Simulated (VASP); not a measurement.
# Cd (P1) in VASP: notebook

The runs below take Cd through single point, with PBEsol.

All numbers are computed with VASP 6.6.1; they aren't measurements. Logs are shortened: lines on timing, memory, paths and dates and some standing lists are left out, and cuts for length are marked.

## Step 1: The cell of the first run

The typed cell holds 7 atoms: a = 6.147 Å, b = 6.147 Å, c = 6.147 Å, α = 63.09°, β = 63.09°, γ = 63.09°.

## Step 2: Single point, PBEsol

The input, INCAR:

```
SYSTEM = Cd
ALGO     = Normal         ! electronic algorithm
EDIFF    = 1E-6           ! SCF threshold, eV
ENCUT    = 400            ! plane-wave cutoff, eV
GGA      = PS             ! functional
GGA_COMPAT= .False.      
ISIF     = 2              ! what is computed and relaxed
ISMEAR   = 0              ! smearing method
LASPH    = .True.         ! aspherical terms in the spheres
LCHARG   = .False.        ! write CHGCAR
LREAL    = .False.        ! projectors in reciprocal space
LWAVE    = .False.        ! write WAVECAR
NBANDS   = 51             ! bands
NELM     = 120            ! most SCF steps
PREC     = Accurate       ! precision mode
SIGMA    = 0.1            ! smearing width, eV
```

The input, KPOINTS:

```
k-points
0
Gamma
  2 2 2
  0 0 0
```

The input, POSCAR:

```
Cd
1.0
    3.2160580000      1.8567920000      4.8985740000
   -3.2160580000      1.8567920000      4.8985740000
    0.0000000000     -3.7135840000      4.8985740000
Cd
7
Direct
    0.0053830768     -0.0308302004      0.5305526910
   -0.0081665246      0.3714276867      0.0228777428
    0.0120475708      0.5020200775      0.4783060507
    0.5113665027     -0.0146628787     -0.0070319359
    0.5069967826      0.0156070129      0.4854885595
    0.4595498634      0.5187512211     -0.0015239652
    0.5128226044      0.5126870347      0.4913307720
```

Potentials or basis: VASP PAW PBE potentials, release 64 (Cd).

Run with:

```
cat potpaw_PBE.64/Cd/POTCAR > POTCAR
mpirun -np 1 vasp_std > vasp.out
```

OUTCAR:

```text
SYSTEM = Cd
   EDIFF = 1E-6
   ENCUT = 400
   GGA = PS
   ISIF = 2
   ISMEAR = 0
   LASPH = .True.
   LREAL = .False.
   NELM = 120
   PREC = Accurate

 ion  position               nearest neighbor table
   1  0.005  0.969  0.531-   2 2.99   3 3.01   5 3.07   4 3.08   5 3.10   7 3.11   3 3.16   7 3.34
                             4 3.36   2 3.56
   2  0.992  0.371  0.023-   4 2.98   1 2.99   3 3.02   6 3.03   7 3.16   3 3.31   6 3.31   7 3.49
                             1 3.56   4 3.57
   3  0.012  0.502  0.478-   6 2.99   7 3.00   1 3.01   2 3.02   7 3.15   5 3.16   1 3.16   5 3.28
                             2 3.31   6 3.45
   4  0.511  0.985  0.993-   2 2.98   6 3.01   5 3.05   1 3.08   5 3.10   7 3.13   6 3.16   7 3.31
                             1 3.36   2 3.57
   5  0.507  0.016  0.485-   4 3.05   7 3.06   1 3.07   7 3.09   1 3.10   4 3.10   3 3.16   6 3.19
                             6 3.26   3 3.28
   6  0.460  0.519  0.998-   3 2.99   7 3.00   4 3.01   2 3.03   4 3.16   7 3.17   5 3.19   5 3.26
                             2 3.31   3 3.45
   7  0.513  0.513  0.491-   6 3.00   3 3.00   5 3.06   5 3.09   1 3.11   4 3.13   3 3.15   2 3.16
                             6 3.17   4 3.31   1 3.34   2 3.49

  LATTYP: Found a trigonal (rhomboedric) cell.
 ALAT       =     6.1470914552
 COS(alpha) =     0.4525576246

  Lattice vectors:

 A1 = (   3.2160580000,   1.8567920000,   4.8985740000)
 A2 = (  -3.2160580000,   1.8567920000,   4.8985740000)
 A3 = (   0.0000000000,  -3.7135840000,   4.8985740000)

Analysis of symmetry for initial positions (statically):
=====================================================================
 Subroutine PRICEL returns:
 Original cell was already a primitive cell.

 Routine SETGRP: Setting up the symmetry group for a
 trigonal (rhombohedral) supercell.

 Subroutine GETGRP returns: Found  1 space group operations
 (whereof  1 operations were pure point group operations)
 out of a pool of 12 trial point group operations.

The static configuration has the point symmetry C_1 .

Analysis of symmetry for dynamics (positions and initial velocities):
=====================================================================
 Subroutine PRICEL returns:
 Original cell was already a primitive cell.

 Routine SETGRP: Setting up the symmetry group for a
 trigonal (rhombohedral) supercell.

 Subroutine GETGRP returns: Found  1 space group operations
 (whereof  1 operations were pure point group operations)
 out of a pool of 12 trial point group operations.

The dynamic configuration has the point symmetry C_1 .

 Subroutine INISYM returns: Found  1 space group operations
 (whereof  1 operations are pure point group operations),
 and found     1 'primitive' translations

----------------------------------------------------------------------------------------

                                     Primitive cell

  volume of cell :     175.5125

  direct lattice vectors                    reciprocal lattice vectors
     3.216058000  1.856792000  4.898574000     0.155469833  0.089760548  0.068047014
    -3.216058000  1.856792000  4.898574000    -0.155469833  0.089760548  0.068047014
     0.000000000 -3.713584000  4.898574000     0.000000000 -0.179521095  0.068047014

  length of vectors
     6.147091412  6.147091412  6.147091455     0.191984950  0.191984950  0.191984947

  position of ions in fractional coordinates (direct lattice)
     0.005383077  0.969169800  0.530552691
     0.991833475  0.371427687  0.022877743
     0.012047571  0.502020077  0.478306051
     0.511366503  0.985337121  0.992968064
     0.506996783  0.015607013  0.485488559
     0.459549863  0.518751221  0.998476035
     0.512822604  0.512687035  0.491330772

  ion indices of the primitive-cell ions
   primitive index   ion index
                 1           1
                 2           2
                 3           3
                 4           4
                 5           5
                 6           6
                 7           7

----------------------------------------------------------------------------------------

 KPOINTS: k-points

Automatic generation of k-mesh.
 Grid dimensions read from file:
 generate k-points for:    2    2    2

 Generating k-lattice:

  Cartesian coordinates                     Fractional coordinates (reciprocal lattice)
     0.077734916  0.044880274  0.034023507     0.500000000 -0.000000000  0.000000000
    -0.077734916  0.044880274  0.034023507    -0.000000000  0.500000000  0.000000000
     0.000000000 -0.089760548  0.034023507     0.000000000  0.000000000  0.500000000

  Length of vectors
     0.095992475  0.095992475  0.095992473

  Shift w.r.t. Gamma in fractional coordinates (k-lattice)
     0.000000000  0.000000000  0.000000000

 Subroutine IBZKPT returns following result:
 ===========================================

 Found      8 irreducible k-points:

 Following reciprocal coordinates:
            Coordinates               Weight
  0.000000  0.000000  0.000000      1.000000
  0.500000 -0.000000  0.000000      1.000000
 -0.000000  0.500000  0.000000      1.000000
  0.000000  0.000000  0.500000      1.000000
  0.500000  0.500000  0.000000      1.000000
  0.500000  0.000000  0.500000      1.000000
  0.000000  0.500000  0.500000      1.000000
  0.500000  0.500000  0.500000      1.000000
   k-points           NKPTS =      8   k-points in BZ     NKDIM =      8   number of bands    NBANDS=     51
   number of dos      NEDOS =    301   number of ions     NIONS =      7
   total plane-waves  NPLWV =  64000
   dimension x,y,z NGX =    40 NGY =   40 NGZ =   40
   dimension x,y,z NGXF=    80 NGYF=   80 NGZF=   80
   ions per type =               7
   NGX,Y,Z   is equivalent  to a cutoff of  10.82, 10.82, 10.82 a.u.
   NGXF,Y,Z  is equivalent  to a cutoff of  21.64, 21.64, 21.64 a.u.
 SYSTEM =  Cd
   PREC   = accura    normal or accurate (medium, high low for compatibility)
   ISTART =      0    job   : 0-new  1-cont  2-samecut
   ICHARG =      2    charge: 1-file 2-atom 10-const
   ISPIN  =      1    spin polarized calculation?
   LNONCOLLINEAR =      F non collinear calculations
   LSORBIT =      F    spin-orbit coupling
   LASPH  =      T    aspherical Exc in radial PAW
   ENCUT  =  400.0 eV  29.40 Ry    5.42 a.u.  10.02 10.02 10.02*2*pi/ulx,y,z
   NELM   =    120;   NELMIN=  2; NELMDL= -5     # of ELM steps
   EDIFF  = 0.1E-05   stopping-criterion for ELM
   LREAL  =      F    real-space projection
   EDIFFG = 0.1E-04   stopping-criterion for IOM
   NSW    =      0    number of steps for IOM
   IBRION =     -1    ionic relax: 0-MD 1-quasi-New 2-CG
   NFREE  =      0    steps in history (QN), initial steepest desc. (CG)
   ISIF   =      2    stress and relaxation
   ISYM   =      2    0-nonsym 1-usesym 2-fastsym
   POTIM  = 0.5000    time-step for ionic-motion
   TEBEG  =    0.0;   TEEND  =   0.0 temperature during run
   PSTRESS=    0.0 pullay stress
   NELECT =      84.0000    total number of electrons
   NUPDOWN=      -1.0000    fix difference up-down
   EMIN   =  10.00;   EMAX   =-10.00  energy-range for DOS
   EFERMI =   0.00;   METHOD = LEGACY
   ISMEAR =     0;   SIGMA  =   0.10  broadening in eV -4-tet -1-fermi 0-gaus
   EFERMI_NEDOS =   21; number of points for ismear=-14 and -15
   IALGO  =     38    algorithm
   IMIX   =      4    mixing-type and parameters
     AMIX     =   0.40;   BMIX     =  1.00
     AMIX_MAG =   1.60;   BMIX_MAG =  1.00
  volume/ion in A,a.u.               =      25.07       169.20
  Fermi-wavevector in a.u.,A,eV,Ry     =   1.280556  2.419900 22.311156  1.639824
  Thomas-Fermi vector in A             =   2.412977
   LORBIT       =      0    0 simple, 1 ext, 2 COOP (PROOUT), +10 PAW based schemes
   GGA     = PS    functional components
   LHFCALC =     F    Hartree Fock is set to
   AEXX    =    0.0000 exact exchange contribution
   IVDW    =     0    specifies the selected vdW correction
   LEPSILON=     F    determine dielectric tensor
   LRPA    =     F    only Hartree local field effects (RPA)
 non-spin polarized calculation
 Gauss-broadening in eV      SIGMA  =   0.10
  energy-cutoff  :      400.00
  volume of cell :      175.51
 maximum number of plane-waves:      3202
   NGX = 21   NGY = 21   NGZ = 21

 number of electron      84.0000004 magnetization

 Free energy of the ion-electron system (eV)
  ---------------------------------------------------
  ext. energy  EPLUGINS =         0.00000000
  ---------------------------------------------------
  free energy    TOTEN  =        -8.82688599 eV

  energy without entropy =       -8.80539921  energy(sigma->0) =       -8.81614260

 E-fermi :   1.0381     XC(G=0): -10.3517

 val. band max:        1.0349894518   @ k =   0.0000   0.0000   0.5000
 cond. band min:       1.1441861392   @ k =  -0.0000   0.5000   0.0000
 fundamental gap:      0.1091966873
 Fermi energy:         1.0381004609

 k-point     1 :       0.0000    0.0000    0.0000
  band No.  band energies     occupation
      1      -7.8026      2.00000
      2      -7.7655      2.00000
      3      -7.7088      2.00000
      4      -7.6923      2.00000
      5      -7.6188      2.00000
      6      -7.5642      2.00000
[... 43 lines left out ...]
     50       5.7471      0.00000
     51       8.5321      0.00000

 k-point     2 :       0.5000   -0.0000    0.0000
  band No.  band energies     occupation
      1      -7.6562      2.00000
      2      -7.6449      2.00000
      3      -7.5765      2.00000
      4      -7.4891      2.00000
      5      -7.4772      2.00000
      6      -7.4146      2.00000
[... 43 lines left out ...]
     50       7.5151      0.00000
     51       7.8333      0.00000

 k-point     3 :      -0.0000    0.5000    0.0000
  band No.  band energies     occupation
      1      -7.6336      2.00000
      2      -7.5731      2.00000
      3      -7.5572      2.00000
      4      -7.5308      2.00000
      5      -7.4062      2.00000
      6      -7.3838      2.00000
[... 259 lines left out ...]
     50       6.0702      0.00000
     51       6.3289      0.00000

 k-point     8 :       0.5000    0.5000    0.5000
  band No.  band energies     occupation
      1      -7.5244      2.00000
      2      -7.5038      2.00000
      3      -7.4983      2.00000
      4      -7.4592      2.00000
      5      -7.4020      2.00000
      6      -7.3265      2.00000
[... 43 lines left out ...]
     50       8.5897      0.00000
     51       8.6992      0.00000

------------------------ aborting loop because EDIFF is reached ----------------------------------------

  FORCE on cell =-STRESS in cart. coord.  units (eV):
  Direction    XX          YY          ZZ          XY          YZ          ZX
  --------------------------------------------------------------------------------------
  -------------------------------------------------------------------------------------
  Total       -6.0002133     -5.8964094     -3.1434699      0.1769775     -0.0969771     -0.0669654
  in kB      -54.7733393    -53.8257583    -28.6953701      1.6155508     -0.8852621     -0.6112977
  external PRESSURE =     -45.7648226 kB  Pullay stress =       0.0000000 kB

 VOLUME and BASIS-vectors are now :
 -----------------------------------------------------------------------------
  energy-cutoff  :      400.00
  volume of cell :      175.51
      direct lattice vectors                 reciprocal lattice vectors
     3.216058000  1.856792000  4.898574000     0.155469833  0.089760548  0.068047014
    -3.216058000  1.856792000  4.898574000    -0.155469833  0.089760548  0.068047014
     0.000000000 -3.713584000  4.898574000     0.000000000 -0.179521095  0.068047014

 POSITION                                       TOTAL-FORCE (eV/Angst)
 -----------------------------------------------------------------------------------
     -3.09959     -0.16071      7.37287         0.054211      0.012612     -0.057474
      1.99526      2.44633      6.79010        -0.091449      0.105106      0.165134
     -1.57578     -0.82171      4.86122         0.033865     -0.096276      0.005620
     -1.52432     -0.90840     12.19584        -0.017974     -0.053978     -0.026106
      1.58034     -0.83254      4.93821        -0.095197      0.029836     -0.007784
     -0.19040     -1.89142      9.68339         0.091082      0.040824     -0.037987
      0.00044      0.07956      7.43035         0.025462     -0.038124     -0.041403
 -----------------------------------------------------------------------------------
    total drift:                                0.000285      0.001043     -0.001606

  FREE ENERGIE OF THE ION-ELECTRON SYSTEM (eV)
  ---------------------------------------------------
  free  energy   TOTEN  =        -8.8268859926 eV

  energy  without entropy=       -8.8053992060  energy(sigma->0) =       -8.81614260
```

It took 53 s on 1 thread of Intel Xeon 8481C, shared host; peak memory 0.23 GiB.

What came out:

* Free energy: -8.8269 eV
* Pressure: -4.6 GPa
* Largest force: 0.216 eV/Å
* Band gap on the k mesh: zero (bands 42 and 43 overlap by 3.03 eV)

Forces in eV/Å, atoms in the order of the input:
```
Cd   0.054  0.013 -0.057
Cd  -0.091  0.105  0.165
Cd   0.034 -0.096  0.006
Cd  -0.018 -0.054 -0.026
Cd  -0.095  0.030 -0.008
Cd   0.091  0.041 -0.038
Cd   0.025 -0.038 -0.041
```

Caveat: the k points lie up to 0.60 Å⁻¹ apart, too coarse for converged energies and pressures of a metal; the PAW data sets were made with another functional, which shifts forces and pressure a little.

## Step 3: Single point, PBEsol

The input, INCAR:

```
SYSTEM = Cd
  PREC = Accurate
  ENCUT = 400
  EDIFF = 1E-6
  ISMEAR = 0
  SIGMA = 0.1
  LREAL = .FALSE.
  LASPH = .TRUE.
  NELM = 120
  ALGO = Normal
  ISIF = 2
  LWAVE = .FALSE.
  LCHARG = .FALSE.
  GGA = PS
  NBANDS = 51
  GGA_COMPAT = .FALSE.
```

The input, KPOINTS:

```
Automatic mesh
0
G
  2 2 2
  0 0 0
```

The input, POSCAR:

```
Cd
1.0
    3.2160580000      1.8567920000      4.8985740000
   -3.2160580000      1.8567920000      4.8985740000
    0.0000000000     -3.7135840000      4.8985740000
Cd
7
Direct
    0.0009356388     -0.0166623026      0.5393770160
   -0.0238879886      0.1306095360      0.0071560831
    0.0076001327      0.5161879753      0.4871303756
    0.5201909590     -0.0004949241     -0.0114793579
    0.5104806214     -0.0173195613      0.4889725158
    0.4683740065      0.5329191732     -0.0059712758
    0.5163065306      0.4797602370      0.4948146603
```

Potentials or basis: VASP PAW PBE potentials, release 64 (Cd).

Run with:

```
cat potpaw_PBE.64/Cd/POTCAR > POTCAR
mpirun -np 1 vasp_std > vasp.out
```

Wall time 1.8 min (1 thread of Intel Xeon 8481C, shared host); peak memory 0.24 GiB.

It converged, with:

* Free energy: -8.8279 eV
* Pressure: -4.6 GPa
* Largest force: 0.215 eV/Å
* Band gap on the k mesh: zero (bands 42 and 43 overlap by 3.04 eV)

Forces in eV/Å, atoms in the order of the input:
```
Cd   0.007  0.100  0.047
Cd   0.131 -0.027 -0.168
Cd  -0.021 -0.042  0.032
Cd  -0.094 -0.030  0.005
Cd  -0.066  0.019  0.027
Cd  -0.005  0.030  0.063
Cd   0.047 -0.050 -0.006
```

Stress tensor (GPa, compression positive):
```
-5.50  0.08  0.06
 0.08 -5.30  0.09
 0.06  0.09 -2.89
```

Levels at points of the mesh, in eV from the Fermi level:
| k point | band 40 | band 41 | band 42 | band 43 | band 44 | band 45 |
| --- | --- | --- | --- | --- | --- | --- |
| (0.00, 0.00, 0.00) | -0.80 | -0.76 | -0.55 | -0.20 | 0.83 | 0.87 |
| (0.50, 0.00, 0.00) | -1.24 | -0.88 | -0.57 | 0.00 | 2.27 | 2.48 |
| (0.00, 0.50, 0.00) | -1.39 | -0.94 | -0.54 | 0.10 | 2.45 | 2.60 |
| (0.00, 0.00, 0.50) | -1.26 | -0.83 | -0.55 | -0.02 | 2.26 | 2.50 |
| (0.50, 0.50, 0.00) | -2.57 | -1.66 | 2.81 | 2.88 | 2.97 | 3.43 |
| (0.50, 0.00, 0.50) | -2.55 | -1.72 | 2.70 | 2.77 | 2.95 | 3.50 |
| (0.00, 0.50, 0.50) | -2.56 | -1.66 | 2.84 | 2.87 | 2.92 | 3.51 |
| (0.50, 0.50, 0.50) | -1.62 | -1.17 | -1.13 | -0.06 | 2.86 | 3.10 |

Caveat: the k points lie up to 0.60 Å⁻¹ apart, too coarse for converged energies and pressures of a metal; the PAW data sets were made with another functional, which shifts forces and pressure a little.

The gap in the log of VASP goes by the Fermi energy; the results here count the filled bands.